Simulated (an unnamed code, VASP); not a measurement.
# One calculation of TaN, two programs

```xyz
2
Lattice="0.0000 2.2086 2.2086 2.2086 0.0000 2.2086 2.2086 2.2086 0.0000" Properties=species:S:1:pos:R:3 pbc="T T T"
Ta    2.2064    2.2064    2.2064
N     0.0289    0.0289    0.0289
```

Change from the starting cell: mode 4 (383.7 1/cm) frozen in, largest displacement +0.050 Å.

Alike in both runs: task single point; functional PBE; k mesh 24 × 24 × 24; occupations gaussian, width 0.15 eV; no spin polarisation.

|  | VASP | unnamed code |
| --- | --- | --- |
| version | VASP 6.6.1 | unnamed code |
| potentials or method | VASP PAW PBE potentials, release 64 (Ta_pv, N) | scalar-relativistic, plane waves, PAW |
| plane-wave cutoff (eV) | 600 | 420 |
| valence electrons in the cell | 16 | 18 |

The unnamed code gave:

- gap on the k mesh at the Fermi level (eV): none
- pressure (GPa): 0.4
- traceless stress, the component that is largest in VASP (GPa): -0.15
- rms of the force components (eV/Å): 0.222

Problem. Estimate VASP's values.

Solution. gap on the k mesh at the Fermi level (eV): none; pressure (GPa): 1.1; traceless stress, the component that is largest in VASP (GPa): -0.15; rms of the force components (eV/Å): 0.222.

Atom by atom the forces differ by 0.000 eV/Å (rms over components). A gap of «none» marks a metal or a gap that the smearing closes. VASP's potentials hold 16 valence electrons a cell and the unnamed code's 18, so a difference there can come from the potentials and not from the codes.

Neither program's run includes spin-orbit coupling.

Run times:

|  | VASP | unnamed code |
| --- | --- | --- |
| wall time | not given | 27 s |
| run on | 1 core | 2 threads |
| processor | virtual AMD Turin | Intel Xeon Platinum 8259CL (Skylake/Cascade Lake) |
| launch command | `mpirun -np 1 vasp_std > vasp.out` | `dft run input.yaml --threads 2 --pin off --max-ram 5120MiB --backend cpu --events-out ev --progress --plain --runs-dir out` |

Each time is that of a single run on a host shared with other jobs, which can slow it. A time includes anything else that the run computed. The unnamed code was a development build.
